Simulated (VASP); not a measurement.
# BaTiO3 (R3m) in VASP: a series of runs

The runs below take BaTiO3 through single point, with PBE, PBEsol, PBEsol+D3(BJ).

Everything below comes from runs of VASP 6.6.1. Logs are shortened: lines on timing, memory, paths and dates and some standing lists are left out, and cuts for length are marked.

## (1) The cell of the first run

The structure is trigonal, space group R3m (No. 160). Conventional cell: a = 5.650 Å, b = 5.650 Å, c = 6.945 Å, α = 90.00°, β = 90.00°, γ = 120.00°. Within 3.6 Å of Ba (site symmetry 3m) lie 12 O at 2.77 to 2.90 Å and 8 Ti at 3.39 to 3.55 Å. Within 2.5 Å of Ti (site symmetry 3m) lie 6 O at 1.89 to 2.12 Å. Within 2.5 Å of O (site symmetry m) lie 2 Ti at 1.89 to 2.12 Å.

## (2) Single point, PBE

Contents of INCAR:

```
SYSTEM = BaTiO3
  PREC = Accurate
  ENCUT = 1340
  EDIFF = 1E-6
  ISMEAR = -1
  SIGMA = 0.05
  LREAL = .FALSE.
  LASPH = .TRUE.
  NELM = 120
  ALGO = Normal
  ISIF = 2
  LWAVE = .FALSE.
  LCHARG = .FALSE.
  GGA = PE
  NBANDS = 28
  GGA_COMPAT = .FALSE.
```

Contents of KPOINTS:

```
regular mesh
0
G
  7 7 7
  0 0 0
```

Contents of POSCAR:

```
BaTiO3
1.0
    2.8248195922      1.6309103519      2.3149669196
   -2.8248195922      1.6309103519      2.3149669196
    0.0000000000     -3.2618207039      2.3149669195
Ba Ti O
1 1 3
Direct
   -0.0021870298     -0.0021870298     -0.0021870298
    0.4862847288      0.4862847288      0.4862847288
    0.5095988665      0.0159045679      0.5095988665
    0.0159045679      0.5095988665      0.5095988665
    0.5095988665      0.5095988665      0.0159045679
```

Potentials or basis: VASP PAW PBE potentials, release 64 (Ba_sv, Ti_sv, O_h).

The run is started by

```
$ cat potpaw_PBE.64/Ba_sv/POTCAR potpaw_PBE.64/Ti_sv/POTCAR potpaw_PBE.64/O_h/POTCAR > POTCAR
$ mpirun -np 1 vasp_std > vasp.out
```

OUTCAR:

```text
SYSTEM = BaTiO3
   PREC = Accurate
   ENCUT = 1340
   EDIFF = 1E-6
   ISMEAR = -1
   LREAL = .FALSE.
   LASPH = .TRUE.
   NELM = 120
   ISIF = 2
   GGA = PE

 ion  position               nearest neighbor table
   1  0.998  0.998  0.998-   5 2.77   4 2.77   3 2.77   4 2.83   3 2.83   4 2.83   3 2.83   5 2.83
                             5 2.83   5 2.90   4 2.90   3 2.90   2 3.39   2 3.44   2 3.44   2 3.44
   2  0.486  0.486  0.486-   5 1.89   4 1.89   3 1.89   5 2.12   4 2.12   3 2.12   1 3.39   1 3.44
                             1 3.44   1 3.44   1 3.49   1 3.49   1 3.49   1 3.55
   3  0.510  0.016  0.510-   2 1.89   2 2.12   1 2.77   1 2.83   1 2.83   1 2.90
   4  0.016  0.510  0.510-   2 1.89   2 2.12   1 2.77   1 2.83   1 2.83   1 2.90
   5  0.510  0.510  0.016-   2 1.89   2 2.12   1 2.77   1 2.83   1 2.83   1 2.90

  LATTYP: Found a trigonal (rhomboedric) cell.
 ALAT       =     3.9998182638
 COS(alpha) =     0.0024586413

  Lattice vectors:

 A1 = (   2.8248195922,   1.6309103519,   2.3149669196)
 A2 = (  -2.8248195922,   1.6309103519,   2.3149669196)
 A3 = (   0.0000000000,  -3.2618207039,   2.3149669195)

Analysis of symmetry for initial positions (statically):
=====================================================================
 Subroutine PRICEL returns:
 Original cell was already a primitive cell.

 Routine SETGRP: Setting up the symmetry group for a
 trigonal (rhombohedral) supercell.

 Subroutine GETGRP returns: Found  6 space group operations
 (whereof  6 operations were pure point group operations)
 out of a pool of 12 trial point group operations.

The static configuration has the point symmetry C_3v.

Analysis of symmetry for dynamics (positions and initial velocities):
=====================================================================
 Subroutine PRICEL returns:
 Original cell was already a primitive cell.

 Routine SETGRP: Setting up the symmetry group for a
 trigonal (rhombohedral) supercell.

 Subroutine GETGRP returns: Found  6 space group operations
 (whereof  6 operations were pure point group operations)
 out of a pool of 12 trial point group operations.

The dynamic configuration has the point symmetry C_3v.

 Subroutine INISYM returns: Found  6 space group operations
 (whereof  6 operations are pure point group operations),
 and found     1 'primitive' translations

----------------------------------------------------------------------------------------

                                     Primitive cell

  volume of cell :      63.9907

  direct lattice vectors                    reciprocal lattice vectors
     2.824819592  1.630910352  2.314966920     0.177002454  0.102192414  0.143990538
    -2.824819592  1.630910352  2.314966920    -0.177002454  0.102192414  0.143990538
     0.000000000 -3.261820704  2.314966920     0.000000000 -0.204384829  0.143990538

  length of vectors
     3.999818264  3.999818264  3.999818264     0.250012867  0.250012867  0.250012867

  position of ions in fractional coordinates (direct lattice)
     0.997812970  0.997812970  0.997812970
     0.486284729  0.486284729  0.486284729
     0.509598866  0.015904568  0.509598866
     0.015904568  0.509598866  0.509598866
     0.509598866  0.509598866  0.015904568

  ion indices of the primitive-cell ions
   primitive index   ion index
                 1           1
                 2           2
                 3           3
                 4           4
                 5           5

----------------------------------------------------------------------------------------

 KPOINTS: regular mesh

Automatic generation of k-mesh.
 Grid dimensions read from file:
 generate k-points for:    7    7    7

 Generating k-lattice:

  Cartesian coordinates                     Fractional coordinates (reciprocal lattice)
     0.025286065  0.014598916  0.020570077     0.142857143  0.000000000  0.000000000
    -0.025286065  0.014598916  0.020570077     0.000000000  0.142857143  0.000000000
     0.000000000 -0.029197833  0.020570077    -0.000000000 -0.000000000  0.142857143

  Length of vectors
     0.035716124  0.035716124  0.035716124

  Shift w.r.t. Gamma in fractional coordinates (k-lattice)
     0.000000000  0.000000000  0.000000000

 Subroutine IBZKPT returns following result:
 ===========================================

 Found     44 irreducible k-points:

 Following reciprocal coordinates:
            Coordinates               Weight
  0.000000  0.000000  0.000000      1.000000
  0.142857 -0.000000  0.000000      6.000000
  0.285714 -0.000000  0.000000      6.000000
  0.428571  0.000000  0.000000      6.000000
  0.142857  0.142857  0.000000      6.000000
  0.285714  0.142857  0.000000     12.000000
[... 16 lines left out ...]
  0.285714  0.285714  0.142857      6.000000
  0.428571  0.285714  0.142857     12.000000
 [... further k-points ...]
   k-points           NKPTS =     44   k-points in BZ     NKDIM =     44   number of bands    NBANDS=     28
   number of dos      NEDOS =    301   number of ions     NIONS =      5
   total plane-waves  NPLWV = 110592
   dimension x,y,z NGX =    48 NGY =   48 NGZ =   48
   dimension x,y,z NGXF=    96 NGYF=   96 NGZF=   96
   ions per type =               1   1   3
   NGX,Y,Z   is equivalent  to a cutoff of  19.95, 19.95, 19.95 a.u.
   NGXF,Y,Z  is equivalent  to a cutoff of  39.90, 39.90, 39.90 a.u.
 SYSTEM =  BaTiO3
   PREC   = accura    normal or accurate (medium, high low for compatibility)
   ISTART =      0    job   : 0-new  1-cont  2-samecut
   ICHARG =      2    charge: 1-file 2-atom 10-const
   ISPIN  =      1    spin polarized calculation?
   LNONCOLLINEAR =      F non collinear calculations
   LSORBIT =      F    spin-orbit coupling
   LASPH  =      T    aspherical Exc in radial PAW
   ENCUT  = 1340.0 eV  98.49 Ry    9.92 a.u.  11.94 11.94 11.94*2*pi/ulx,y,z
   NELM   =    120;   NELMIN=  2; NELMDL= -5     # of ELM steps
   EDIFF  = 0.1E-05   stopping-criterion for ELM
   LREAL  =      F    real-space projection
   EDIFFG = 0.1E-04   stopping-criterion for IOM
   NSW    =      0    number of steps for IOM
   IBRION =     -1    ionic relax: 0-MD 1-quasi-New 2-CG
   NFREE  =      0    steps in history (QN), initial steepest desc. (CG)
   ISIF   =      2    stress and relaxation
   ISYM   =      2    0-nonsym 1-usesym 2-fastsym
   POTIM  = 0.5000    time-step for ionic-motion
   TEBEG  =    0.0;   TEEND  =   0.0 temperature during run
   PSTRESS=    0.0 pullay stress
   NELECT =      40.0000    total number of electrons
   NUPDOWN=      -1.0000    fix difference up-down
   EMIN   =  10.00;   EMAX   =-10.00  energy-range for DOS
   EFERMI =   0.00;   METHOD = LEGACY
   ISMEAR =    -1;   SIGMA  =   0.05  broadening in eV -4-tet -1-fermi 0-gaus
   EFERMI_NEDOS =   21; number of points for ismear=-14 and -15
   IALGO  =     38    algorithm
   IMIX   =      4    mixing-type and parameters
     AMIX     =   0.40;   BMIX     =  1.00
     AMIX_MAG =   1.60;   BMIX_MAG =  1.00
  volume/ion in A,a.u.               =      12.80        86.37
  Fermi-wavevector in a.u.,A,eV,Ry     =   1.399767  2.645177 26.658559  1.959349
  Thomas-Fermi vector in A             =   2.522794
   LORBIT       =      0    0 simple, 1 ext, 2 COOP (PROOUT), +10 PAW based schemes
   GGA     = PE    functional components
   LHFCALC =     F    Hartree Fock is set to
   AEXX    =    0.0000 exact exchange contribution
   IVDW    =     0    specifies the selected vdW correction
   LEPSILON=     F    determine dielectric tensor
   LRPA    =     F    only Hartree local field effects (RPA)
 non-spin polarized calculation
  energy-cutoff  :     1340.00
  volume of cell :       63.99
 maximum number of plane-waves:      7148
   NGX = 23   NGY = 23   NGZ = 23

 number of electron      40.0000001 magnetization

 Free energy of the ion-electron system (eV)
  ---------------------------------------------------
  ext. energy  EPLUGINS =         0.00000000
  ---------------------------------------------------
  free energy    TOTEN  =       -40.01625293 eV

  energy without entropy =      -40.01625293  energy(sigma->0) =      -40.01625293

 E-fermi :   5.1603     XC(G=0): -11.2595

 val. band max:        4.0977312999   @ k =   0.4286   0.4286   0.4286
 cond. band min:       6.4579195721   @ k =   0.0000   0.0000   0.0000
 fundamental gap:      2.3601882723
 Fermi energy:         5.1602929937

 k-point     1 :       0.0000    0.0000    0.0000
  band No.  band energies     occupation
      1     -52.1785      2.00000
      2     -28.4272      2.00000
      3     -28.4272      2.00000
      4     -28.4262      2.00000
      5     -20.6317      2.00000
      6     -12.6840      2.00000
[... 20 lines left out ...]
     27       9.2431      0.00000
     28      11.5631      0.00000

 k-point     2 :       0.1429   -0.0000    0.0000
  band No.  band energies     occupation
      1     -52.1783      2.00000
      2     -28.4371      2.00000
      3     -28.4268      2.00000
      4     -28.4260      2.00000
      5     -20.6095      2.00000
      6     -12.6973      2.00000
[... 20 lines left out ...]
     27       9.6382      0.00000
     28      12.0479      0.00000

 k-point     3 :       0.2857   -0.0000    0.0000
  band No.  band energies     occupation
      1     -52.1779      2.00000
      2     -28.4598      2.00000
      3     -28.4259      2.00000
      4     -28.4252      2.00000
      5     -20.5587      2.00000
      6     -12.7899      2.00000
[... 20 lines left out ...]
     27      10.6377      0.00000
     28      12.5540      0.00000

 k-point     4 :       0.4286    0.0000    0.0000
  band No.  band energies     occupation
      1     -52.1775      2.00000
      2     -28.4778      2.00000
      3     -28.4252      2.00000
      4     -28.4245      2.00000
      5     -20.5171      2.00000
      6     -12.8993      2.00000
[... 578 lines left out ...]
     27      10.2891      0.00000
     28      12.2637      0.00000

 k-point    23 :       0.2857    0.2857    0.1429
  band No.  band energies     occupation
      1     -52.1770      2.00000
      2     -28.4574      2.00000
      3     -28.4573      2.00000
      4     -28.4342      2.00000
      5     -20.4871      2.00000
      6     -12.5451      2.00000
[... 20 lines left out ...]
     27      11.9829      0.00000
     28      12.5654      0.00000

 k-point    24 :       0.4286    0.2857    0.1429
  band No.  band energies     occupation
      1     -52.1767      2.00000
      2     -28.4751      2.00000
      3     -28.4563      2.00000
      4     -28.4334      2.00000
      5     -20.4559      2.00000
      6     -12.5029      2.00000
[... 20 lines left out ...]
     27      12.5477      0.00000
     28      12.7009      0.00000

 [... further k-points ...]
[... 5 lines left out ...]
  --------------------------------------------------------------------------------------
  -------------------------------------------------------------------------------------
  Total        2.6326957      2.6326957      2.6296878      0.0000000      0.0000000      0.0000000
  in kB       65.9165403     65.9165403     65.8412287      0.0000000      0.0000000      0.0000000
  external PRESSURE =      65.8914364 kB  Pullay stress =       0.0000000 kB

 VOLUME and BASIS-vectors are now :
 -----------------------------------------------------------------------------
  energy-cutoff  :     1340.00
  volume of cell :       63.99
      direct lattice vectors                 reciprocal lattice vectors
     2.824819592  1.630910352  2.314966920     0.177002454  0.102192414  0.143990538
    -2.824819592  1.630910352  2.314966920    -0.177002454  0.102192414  0.143990538
     0.000000000 -3.261820704  2.314966920     0.000000000 -0.204384829  0.143990538

 POSITION                                       TOTAL-FORCE (eV/Angst)
 -----------------------------------------------------------------------------------
      0.00000     -0.00000      6.92971         0.000000     -0.000000      0.038154
      0.00000     -0.00000      3.37720         0.000000     -0.000000      0.030640
      1.39460     -0.80517      2.39623         0.007910     -0.004567     -0.022931
     -1.39460     -0.80517      2.39623        -0.007910     -0.004567     -0.022931
      0.00000      1.61034      2.39623         0.000000      0.009133     -0.022931
 -----------------------------------------------------------------------------------
    total drift:                                0.000000     -0.000000     -0.000067

  FREE ENERGIE OF THE ION-ELECTRON SYSTEM (eV)
  ---------------------------------------------------
  free  energy   TOTEN  =       -40.0162529343 eV

  energy  without entropy=      -40.0162529342  energy(sigma->0) =      -40.01625293
```

Wall time 3.3 min (1 thread of Intel Xeon Platinum 8375C at 2.90GHz (Ice Lake), shared host); peak memory 0.54 GiB.

What came out:

```
Free energy            : -40.0163 eV
Pressure               : 6.6 GPa
Largest force          : 0.038 eV/Å
Band gap on the k mesh : 2.36 eV (least direct gap 2.66 eV)
```

Forces in eV/Å, atoms in the order of the input:
```
Ba   0.000  0.000  0.038
Ti   0.000  0.000  0.031
O    0.008 -0.005 -0.023
O   -0.008 -0.005 -0.023
O    0.000  0.009 -0.023
```

Levels at points of the mesh, in eV from the valence-band top:
```tsv
k point	band 16	band 17	band 18	band 19	band 20	band 21	band 22	band 23	band 24	band 25
(0.00, 0.00, 0.00)	-1.23	-1.01	-0.43	-0.30	-0.30	2.36	2.36	2.50	4.48	4.48
```

Caveat: the cell stands under pressure; spin-orbit coupling is left out, which moves the levels of the heavy elements. A k mesh can miss the band edges.

## (3) Single point, PBEsol

This run uses another cell than the first one, of 13.10 Å³/atom.

Contents of INCAR:

```
SYSTEM = BaTiO3
PREC = Accurate
ENCUT = 1340
EDIFF = 1E-6
ISMEAR = -1
SIGMA = 0.05
LREAL = .FALSE.
LASPH = .TRUE.
NELM = 120
ALGO = Normal
ISIF = 2
LWAVE = .FALSE.
LCHARG = .FALSE.
GGA = PS
NBANDS = 28
GGA_COMPAT = .FALSE.
```

Contents of KPOINTS:

```
Automatic mesh
0
G
  6 6 6
  0 0 0
```

Contents of POSCAR:

```
BaTiO3
1.0
    2.8556402745      1.6487046811      2.3183934932
   -2.8556402745      1.6487046811      2.3183934932
    0.0000000000     -3.2974093623      2.3183934932
Ba Ti O
1 1 3
Direct
    0.0000000000      0.0000000000      0.0000000000
    0.4845000000      0.4845000000      0.4845000000
    0.5086000000      0.0175000000      0.5086000000
    0.0175000000      0.5086000000      0.5086000000
    0.5086000000      0.5086000000      0.0175000000
```

Potentials or basis: VASP PAW PBE potentials, release 64 (Ba_sv, Ti_sv, O_h).

The run is started by

```
$ cat potpaw_PBE.64/Ba_sv/POTCAR potpaw_PBE.64/Ti_sv/POTCAR potpaw_PBE.64/O_h/POTCAR > POTCAR
$ mpirun -np 1 vasp_std > vasp.out
```

Wall time 3.5 min (1 thread of Intel Xeon Platinum 8488C (Sapphire Rapids), shared host); peak memory 0.49 GiB.

The run converged. Its results:

```
Free energy            : -42.0212 eV
Pressure               : -3.0 GPa
Largest force          : 0.131 eV/Å
Band gap on the k mesh : 2.29 eV (least direct gap 2.72 eV)
```

Forces in eV/Å, atoms in the order of the input:
```
Ba   0.000  0.000 -0.131
Ti   0.000  0.000 -0.070
O   -0.060  0.035  0.067
O    0.060  0.035  0.067
O    0.000 -0.070  0.067
```

Stress tensor (GPa, compression positive):
```
-3.73  0.00  0.00
 0.00 -3.73  0.00
 0.00  0.00 -1.43
```

Levels at points of the mesh, in eV from the valence-band top:
```tsv
k point	band 18	band 19	band 20	band 21	band 22	band 23
(0.00, 0.00, 0.00)	-0.52	-0.44	-0.44	2.29	2.29	2.39
(0.50, 0.00, 0.00)	-1.64	-0.95	-0.87	2.45	3.66	3.77
(0.50, 0.50, 0.00)	-0.91	-0.88	-0.10	3.73	3.75	4.08
(0.50, 0.50, 0.50)	-0.03	-0.03	0.00	4.19	4.35	4.35
```

Caveat: the PAW data sets were made with another functional, which shifts forces and pressure a little; spin-orbit coupling is left out, which moves the levels of the heavy elements. A k mesh can miss the band edges.

## (4) Single point, PBEsol+D3(BJ)

This run uses another cell than the first one, of 12.35 Å³/atom.

Contents of INCAR:

```
  PREC = Accurate
  ENCUT = 1340
  EDIFF = 1E-6
  ISMEAR = -1
  SIGMA = 0.05
  LREAL = False
  LASPH = True
  NELM = 120
  ALGO = Normal
  ISIF = 2
  LWAVE = False
  LCHARG = False
  GGA = PS
  IVDW = 12
  NBANDS = 28
  GGA_COMPAT = False
```

Contents of KPOINTS:

```
regular mesh
0
Gamma
  7 7 7
```

Contents of POSCAR:

```
BaTiO3
1.0
    2.7932253321      1.6126693974      2.2845104839
   -2.7932253321      1.6126693974      2.2845104839
    0.0000000000     -3.2253387948      2.2845104838
Ba Ti O
1 1 3
Direct
   -0.0003932839     -0.0003932839     -0.0003932839
    0.4912024741      0.4912024741      0.4912024741
    0.5082571761      0.0118764575      0.5082571761
    0.0118764575      0.5082571761      0.5082571761
    0.5082571761      0.5082571761      0.0118764575
```

The run is started by

```
$ cat potpaw_PBE.64/Ba_sv/POTCAR potpaw_PBE.64/Ti_sv/POTCAR potpaw_PBE.64/O_h/POTCAR > POTCAR
$ mpirun -np 1 vasp_std > vasp.out
```

It took 2.3 min on 1 thread of Intel Xeon 6975P-C (Granite Rapids), shared host; peak memory 0.54 GiB.

The run converged. Its results:

* Free energy: -43.3633 eV
* Pressure: 2.0 GPa
* Largest force: 0.036 eV/Å
* Band gap on the k mesh: 2.14 eV (least direct gap 2.31 eV)
* Dispersion energy per atom: -0.275 eV

Forces in eV/Å, atoms in the order of the input:
```
Ba   0.000  0.000  0.036
Ti   0.000  0.000  0.012
O    0.001 -0.001 -0.016
O   -0.001 -0.001 -0.016
O    0.000  0.001 -0.016
```

Levels at points of the mesh, in eV from the valence-band top:
| k point | band 16 | band 17 | band 18 | band 19 | band 20 | band 21 | band 22 | band 23 | band 24 | band 25 |
| --- | --- | --- | --- | --- | --- | --- | --- | --- | --- | --- |
| (0.00, 0.00, 0.00) | -1.21 | -1.10 | -0.26 | -0.17 | -0.17 | 2.14 | 2.14 | 2.24 | 4.53 | 4.53 |

Caveat: the PAW data sets were made with another functional, which shifts forces and pressure a little; spin-orbit coupling is left out, which moves the levels of the heavy elements. A k mesh can miss the band edges.

## (5) The runs side by side

```csv
level,cell,k mesh,gap on the mesh (eV),pressure (GPa),largest force (eV/Å)
PBE,"a = 4.000 Å, angles 89.9°, 5 atoms, atomic positions A",7 × 7 × 7,2.36,6.6,0.04
PBEsol,"a = 4.031 Å, angles 90.2°, 5 atoms, atomic positions B",6 × 6 × 6,2.29,-3.0,0.13
PBEsol+D3(BJ),"a = 3.952 Å, angles 89.9°, 5 atoms, atomic positions C",7 × 7 × 7,2.14,2.0,0.04
```

Alike in all rows: task single point; potentials or basis VASP PAW PBE potentials, release 64 (Ba_sv, Ti_sv, O_h); no spin polarisation; cutoff (eV) 1340; smearing fermi-dirac 0.05 eV.

Caveats: spin-orbit coupling is left out, which moves the levels of the heavy elements; the PAW data sets were made with another functional, which shifts forces and pressure a little (at least some runs); the cell stands under pressure (at least some runs).

Total energies depend on the potentials used, so only differences within one code and one set of settings carry meaning.
